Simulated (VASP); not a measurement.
Input of a VASP 6.6.1 run:

The input INCAR:

```
SYSTEM = Zn5O3
PREC = Accurate
ENCUT = 600
EDIFF = 1E-6
ISMEAR = 0
SIGMA = 0.1
LREAL = .FALSE.
LASPH = .TRUE.
NELM = 120
ALGO = Normal
ISIF = 2
LWAVE = .FALSE.
LCHARG = .FALSE.
GGA = PE
NBANDS = 49
GGA_COMPAT = .FALSE.
```

Contents of KPOINTS:

```
regular mesh
0
G
  12 12 4
  0 0 0
```

The input POSCAR:

```
Zn5O3
1.0
    3.1667174461      0.0000000000      0.0000000000
   -1.5833587230      2.7424577549      0.0000000000
    0.0000000000      0.0000000000     12.1192413590
Zn O
5 3
Direct
    0.0000000000      0.0000000000      0.4349314299
    0.3333333333      0.6666666667      0.6646524978
    0.3333333333      0.6666666667      0.2112990688
    0.0000000000      0.0000000000      0.9880791150
    0.6666666667      0.3333333333      0.8352512379
    0.3333333333      0.6666666667      0.3720298544
    0.0000000000      0.0000000000      0.5955843831
    0.0000000000      0.0000000000      0.1491724131
```

Potentials or basis: VASP PAW PBE potentials, release 64 (Zn, O).

The run is started by

```console
$ cat potpaw_PBE.64/Zn/POTCAR potpaw_PBE.64/O/POTCAR > POTCAR
$ mpirun -np 1 vasp_std > vasp.out
```

**Question.** What does it give for the pressure?

**Answer.** 3.4 GPa.

**Question.** What does it give for the band gap on the k mesh?

**Answer.** Zero (bands 39 and 40 overlap by 0.67 eV).

**Question.** Estimate the largest force.

**Answer.** 0.056 eV/Å.

Stress tensor (GPa, compression positive):
```
3.32 0.00 0.00
0.00 3.32 0.00
0.00 0.00 3.55
```

Caveat: the cell stands under pressure; semilocal functionals underestimate gaps, and a narrow one can read as zero.

Run time: the PBE single point behind this (8 atoms in its input) took 15 min on one MPI rank of virtual AMD Turin. The host was shared with other jobs, which can slow a run.
